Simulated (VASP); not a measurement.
# Pt (Fm-3m) in VASP: a series of runs

The runs below take Pt through single point, with RPBE.

All numbers are computed with VASP 6.6.1; they aren't measurements. Logs are shortened: lines on timing, memory, paths and dates and some standing lists are left out, and cuts for length are marked.

## Step 1: The cell of the first run

The structure is cubic, space group Fm-3m (No. 225). The conventional cell has a = 3.943 Å, b = 3.943 Å, c = 3.943 Å, α = 90.00°, β = 90.00°, γ = 90.00°. Within 3.7 Å of Pt (site symmetry m-3m) lie 12 Pt at 2.79 Å.

## Step 2: Single point, RPBE

File INCAR:

```
SYSTEM = Pt
PREC = Accurate ; ENCUT = 500
EDIFF = 1E-6 ; ISMEAR = 0
SIGMA = 0.1 ; LREAL = .FALSE.
LASPH = .TRUE. ; NELM = 120
ALGO = Normal ; ISIF = 2
LWAVE = .FALSE. ; LCHARG = .FALSE.
GGA = RP ; NBANDS = 11
GGA_COMPAT = .FALSE.
```

File KPOINTS:

```
Automatic mesh
0
G
  8 8 8
  0 0 0
```

File POSCAR:

```
Pt
1.0
    0.0000000000      1.9715751800      1.9715751800
    1.9715751800      0.0000000000      1.9715751800
    1.9715751800      1.9715751800      0.0000000000
Pt
1
Direct
    0.0000000000      0.0000000000      0.0000000000
```

Potentials or basis: VASP PAW PBE potentials, release 64 (Pt).

On the command line:

```
$ cat potpaw_PBE.64/Pt/POTCAR > POTCAR
$ mpirun -np 1 vasp_std > vasp.out
```

OUTCAR:

```text
SYSTEM = Pt
   PREC = Accurate
   ENCUT = 500
   EDIFF = 1E-6
   ISMEAR = 0
   LREAL = .FALSE.
   LASPH = .TRUE.
   NELM = 120
   ISIF = 2
   GGA = RP

 ion  position               nearest neighbor table
   1  0.000  0.000  0.000-

  LATTYP: Found a face centered cubic cell.
 ALAT       =     3.9431503600

  Lattice vectors:

 A1 = (   0.0000000000,   1.9715751800,   1.9715751800)
 A2 = (   1.9715751800,   0.0000000000,   1.9715751800)
 A3 = (   1.9715751800,   1.9715751800,   0.0000000000)

Analysis of symmetry for initial positions (statically):
=====================================================================
 Subroutine PRICEL returns:
 Original cell was already a primitive cell.

 Routine SETGRP: Setting up the symmetry group for a
 face centered cubic supercell.

 Subroutine GETGRP returns: Found 48 space group operations
 (whereof 48 operations were pure point group operations)
 out of a pool of 48 trial point group operations.

The static configuration has the point symmetry O_h .

Analysis of symmetry for dynamics (positions and initial velocities):
=====================================================================
 Subroutine PRICEL returns:
 Original cell was already a primitive cell.

 Routine SETGRP: Setting up the symmetry group for a
 face centered cubic supercell.

 Subroutine GETGRP returns: Found 48 space group operations
 (whereof 48 operations were pure point group operations)
 out of a pool of 48 trial point group operations.

The dynamic configuration has the point symmetry O_h .

 Subroutine INISYM returns: Found 48 space group operations
 (whereof 48 operations are pure point group operations),
 and found     1 'primitive' translations

----------------------------------------------------------------------------------------

                                     Primitive cell

  volume of cell :      15.3275

  direct lattice vectors                    reciprocal lattice vectors
     0.000000000  1.971575180  1.971575180    -0.253604329  0.253604329  0.253604329
     1.971575180  0.000000000  1.971575180     0.253604329 -0.253604329  0.253604329
     1.971575180  1.971575180  0.000000000     0.253604329  0.253604329 -0.253604329

  length of vectors
     2.788228359  2.788228359  2.788228359     0.439255582  0.439255582  0.439255582

  position of ions in fractional coordinates (direct lattice)
     0.000000000  0.000000000  0.000000000

  ion indices of the primitive-cell ions
[... 80 lines left out ...]
   ISIF   =      2    stress and relaxation
   ISYM   =      2    0-nonsym 1-usesym 2-fastsym
   POTIM  = 0.5000    time-step for ionic-motion
   TEBEG  =    0.0;   TEEND  =   0.0 temperature during run
   PSTRESS=    0.0 pullay stress
   NELECT =      10.0000    total number of electrons
   NUPDOWN=      -1.0000    fix difference up-down
   EMIN   =  10.00;   EMAX   =-10.00  energy-range for DOS
   EFERMI =   0.00;   METHOD = LEGACY
   ISMEAR =     0;   SIGMA  =   0.10  broadening in eV -4-tet -1-fermi 0-gaus
   EFERMI_NEDOS =   21; number of points for ismear=-14 and -15
   IALGO  =     38    algorithm
   IMIX   =      4    mixing-type and parameters
     AMIX     =   0.40;   BMIX     =  1.00
     AMIX_MAG =   1.60;   BMIX_MAG =  1.00
  volume/ion in A,a.u.               =      15.33       103.43
  Fermi-wavevector in a.u.,A,eV,Ry     =   1.419880  2.683183 27.430132  2.016058
  Thomas-Fermi vector in A             =   2.540854
   LORBIT       =      0    0 simple, 1 ext, 2 COOP (PROOUT), +10 PAW based schemes
   GGA     = RP    functional components
   LHFCALC =     F    Hartree Fock is set to
   AEXX    =    0.0000 exact exchange contribution
   IVDW    =     0    specifies the selected vdW correction
   LEPSILON=     F    determine dielectric tensor
   LRPA    =     F    only Hartree local field effects (RPA)
 non-spin polarized calculation
 Gauss-broadening in eV      SIGMA  =   0.10
  energy-cutoff  :      500.00
  volume of cell :       15.33
 maximum number of plane-waves:       399
   NGX = 11   NGY = 11   NGZ = 11

 number of electron      10.0000002 magnetization

 Free energy of the ion-electron system (eV)
  ---------------------------------------------------
  ext. energy  EPLUGINS =         0.00000000
  ---------------------------------------------------
  free energy    TOTEN  =        -5.43134499 eV

  energy without entropy =       -5.42212291  energy(sigma->0) =       -5.42673395

 E-fermi :  10.9644     XC(G=0): -13.3451

 val. band max:       10.8296535901   @ k =  -0.3750   0.3750   0.0000
 cond. band min:      10.9708559399   @ k =  -0.2500   0.1250   0.0000
 fundamental gap:      0.1412023498
 Fermi energy:        10.9644174499

 k-point     1 :       0.0000    0.0000    0.0000
  band No.  band energies     occupation
      1       1.0350      2.00000
      2       7.3251      2.00000
      3       7.3251      2.00000
      4       7.3251      2.00000
      5       9.4067      2.00000
      6       9.4067      2.00000
      7      25.7031      0.00000
      8      30.5977      0.00000
      9      30.5977      0.00000
     10      30.5977      0.00000
     11      35.8812      0.00000
[... 309 lines left out ...]
 k-point    24 :      -0.3750    0.2500    0.1250
  band No.  band energies     occupation
      1       5.1342      2.00000
      2       6.3306      2.00000
      3       7.6699      2.00000
      4       8.3932      2.00000
      5      10.8108      1.97023
      6      15.4162      0.00000
      7      16.4680      0.00000
      8      25.6230      0.00000
      9      26.0209      0.00000
     10      30.1167      0.00000
     11      37.0336      0.00000

 [... further k-points ...]

------------------------ aborting loop because EDIFF is reached ----------------------------------------

  FORCE on cell =-STRESS in cart. coord.  units (eV):
  Direction    XX          YY          ZZ          XY          YZ          ZX
  --------------------------------------------------------------------------------------
  -------------------------------------------------------------------------------------
  Total        0.7959575      0.7959575      0.7959575     -0.0000000     -0.0000000     -0.0000000
  in kB       83.2013627     83.2013627     83.2013627     -0.0000000     -0.0000000     -0.0000000
  external PRESSURE =      83.2013627 kB  Pullay stress =       0.0000000 kB

 VOLUME and BASIS-vectors are now :
 -----------------------------------------------------------------------------
  energy-cutoff  :      500.00
  volume of cell :       15.33
      direct lattice vectors                 reciprocal lattice vectors
     0.000000000  1.971575180  1.971575180    -0.253604329  0.253604329  0.253604329
     1.971575180  0.000000000  1.971575180     0.253604329 -0.253604329  0.253604329
     1.971575180  1.971575180  0.000000000     0.253604329  0.253604329 -0.253604329

 POSITION                                       TOTAL-FORCE (eV/Angst)
 -----------------------------------------------------------------------------------
      0.00000      0.00000      0.00000         0.000000      0.000000     -0.000000
 -----------------------------------------------------------------------------------
    total drift:                               -0.000000      0.000000      0.000000

  FREE ENERGIE OF THE ION-ELECTRON SYSTEM (eV)
  ---------------------------------------------------
  free  energy   TOTEN  =        -5.4313449934 eV

  energy  without entropy=       -5.4221229123  energy(sigma->0) =       -5.42673395
```

It took 4.4 s on 1 thread of Intel Xeon 8481C, shared host; peak memory 0.12 GiB.

Results:

* Free energy: -5.4313 eV
* Pressure: 8.3 GPa
* Band gap on the k mesh: zero (bands 5 and 6 overlap by 2.16 eV)

Caveat: the cell stands under pressure; the PAW data sets were made with another functional, which shifts forces and pressure a little; spin-orbit coupling is left out, which moves the levels of the heavy elements.

## Step 3: Single point, RPBE

This run uses another cell than the first one, of 15.91 Å³/atom.

File INCAR:

```
PREC = Accurate ; ENCUT = 500
EDIFF = 1E-6 ; ISMEAR = 0
SIGMA = 0.1 ; LREAL = F
LASPH = T ; NELM = 120
ALGO = Normal ; ISIF = 2
LWAVE = F ; LCHARG = T
GGA = RP ; LELF = T
LVHAR = T ; NBANDS = 11
GGA_COMPAT = F
```

File KPOINTS:

```
regular mesh
0
Gamma
  16 16 16
```

File POSCAR:

```
Pt
1.0
    0.0000000000      1.9960451443      1.9960451443
    1.9960451443      0.0000000000      1.9960451443
    1.9960451443      1.9960451443      0.0000000000
Pt
1
Direct
    0.0000000000      0.0000000000      0.0000000000
```

Potentials or basis: VASP PAW PBE potentials, release 64 (Pt).

On the command line:

```
$ cat potpaw_PBE.64/Pt/POTCAR > POTCAR
$ mpirun -np 1 vasp_std > vasp.out
```

Wall time 22 s (1 thread of Intel Xeon 8481C, shared host); peak memory 0.16 GiB.

Results (log left out):

| Item | Value |
| --- | --- |
| Free energy | -5.4612 eV |
| Pressure | -0.4 GPa |
| Band gap on the k mesh | zero (bands 5 and 6 overlap by 2.03 eV) |

Levels at points of the mesh, in eV from the Fermi level:
```tsv
k point	band 3	band 4	band 5	band 6	band 7	band 8
(0.00, 0.00, 0.00)	-3.44	-3.44	-1.48	-1.48	14.78	19.47
(0.50, 0.00, 0.00)	-3.50	-0.20	0.05	0.05	5.50	14.34
(0.50, 0.50, 0.00)	0.01	0.46	0.46	1.94	8.38	11.28
```

Caveat: the PAW data sets were made with another functional, which shifts forces and pressure a little; spin-orbit coupling is left out, which moves the levels of the heavy elements.

## Step 4: Single point, RPBE

This run uses another cell than the first one, of 15.96 Å³/atom.

File INCAR:

```
SYSTEM = Pt
PREC = Accurate
ENCUT = 500
EDIFF = 1E-6
ISMEAR = -1
SIGMA = 0.15
LREAL = .FALSE.
LASPH = .TRUE.
NELM = 120
ALGO = Normal
ISIF = 2
LWAVE = .FALSE.
LCHARG = .TRUE.
GGA = RP
LELF = .TRUE.
LVHAR = .TRUE.
NBANDS = 11
GGA_COMPAT = .FALSE.
```

File KPOINTS:

```
Automatic mesh
0
G
  16 16 16
  0 0 0
```

File POSCAR:

```
Pt
1.0
    0.0000000000      1.9984066513      1.9984066513
    1.9984066513      0.0000000000      1.9984066513
    1.9984066513      1.9984066513      0.0000000000
Pt
1
Direct
    0.0000000000      0.0000000000      0.0000000000
```

On the command line:

```
$ cat potpaw_PBE.64/Pt/POTCAR > POTCAR
$ mpirun -np 1 vasp_std > vasp.out
```

It took 35 s on 1 thread of AMD EPYC (Zen 4), shared host; peak memory 0.13 GiB.

Results (log left out):

```
Free energy            : -5.5243 eV
Pressure               : -0.4 GPa
Band gap on the k mesh : zero (bands 5 and 6 overlap by 2.02 eV)
```

Levels at points of the mesh, in eV from the Fermi level:
```tsv
k point	band 1	band 2	band 3	band 4	band 5	band 6	band 7	band 8	band 9	band 10
(0.00, 0.00, 0.00)	-9.57	-3.46	-3.46	-3.46	-1.51	-1.51	14.75	19.42	19.42	19.42
(0.50, 0.00, 0.00)	-6.74	-3.52	-3.52	-0.23	0.01	0.01	5.43	14.30	18.59	18.59
(0.50, 0.50, 0.00)	-6.48	-6.05	-0.03	0.42	0.42	1.90	8.30	11.23	11.23	19.44
```

Caveat: the PAW data sets were made with another functional, which shifts forces and pressure a little; spin-orbit coupling is left out, which moves the levels of the heavy elements.

## Step 5: Overview

| cell | k mesh | smearing | gap on the mesh (eV) | pressure (GPa) |
| --- | --- | --- | --- | --- |
| a = 2.788 Å, angles 60.0°, 1 atom | 8 × 8 × 8 | gaussian 0.1 eV | none | 8.3 |
| a = 2.823 Å, angles 60.0°, 1 atom | 16 × 16 × 16 | gaussian 0.1 eV | none | -0.4 |
| a = 2.826 Å, angles 60.0°, 1 atom | 16 × 16 × 16 | fermi-dirac 0.15 eV | none | -0.4 |

Alike in all rows: task single point; level RPBE; potentials or basis VASP PAW PBE potentials, release 64 (Pt); no spin polarisation; cutoff (eV) 500.

Caveats: the PAW data sets were made with another functional, which shifts forces and pressure a little; spin-orbit coupling is left out, which moves the levels of the heavy elements; the cell stands under pressure (at least some runs).

Absolute energies hang on the potentials; compare differences alone.

The gap in the log of VASP goes by the Fermi energy; the results here count the filled bands.